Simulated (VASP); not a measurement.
Crystal: YbH3.

```
Yb H
1.0
     0.00000    2.60497    2.60497
     2.60497    0.00000    2.60497
     2.60497    2.60497    0.00000
Yb H
1 3
Direct
  0.00000 0.00000 0.00000
  0.75000 0.75000 0.75000
  0.25000 0.25000 0.25000
  0.50000 0.50000 0.50000
```

| Item | Value |
| --- | --- |
| Program | VASP 6.6.1 |
| Task | relaxation of cell and atoms |
| Functional | revPBE |
| Dispersion | D3(BJ) |
| Potentials or basis | VASP PAW PBE potentials, release 64 (Yb, H) |
| Cutoff | 600 eV |
| k mesh | 8 × 8 × 8 |
| Occupations | methfessel-paxton, width 0.15 eV |
| Spin | no spin polarisation |

At the start: pressure -9.5 GPa; volume 8.84 Å³/atom.

Question: Where does the relaxation end?

Answer: Over 4 steps the energy falls by 36.5 meV/atom and the volume is 7.73 Å³/atom (-12.5 %); space group Fm-3m (No. 225, to 0.1 Å) before and after.

Step by step:
```
step  energy change (eV)  largest force (eV/Å)  pressure (GPa)  volume (Å³)
   1              0.0000                0.0000           -9.52        35.35
   2             -0.1183                0.0000           -4.48        32.74
   3             -0.1445                0.0000           -1.08        31.33
   4             -0.1461                0.0000            0.18        30.92
```

Final structure:
```
CELL_PARAMETERS angstrom
0.00000 2.49111 2.49111
2.49111 0.00000 2.49111
2.49111 2.49111 0.00000
ATOMIC_POSITIONS crystal
Yb 0.00000 0.00000 0.00000
H 0.75000 0.75000 0.75000
H 0.25000 0.25000 0.25000
H 0.50000 0.50000 0.50000
```

Caveat: the PAW data sets were made with another functional, which shifts forces and pressure a little; an odd number of electrons without spin polarisation forces a metal; a magnetic or distorted state may lie lower.

Cost: the revPBE+D3(BJ) cell relaxation behind this (4 atoms in its input) took 1.8 min on one MPI rank of AMD EPYC 9R45 (Zen 5). Command: `mpirun -np 1 vasp_std > vasp.out`. The host was shared with other jobs.
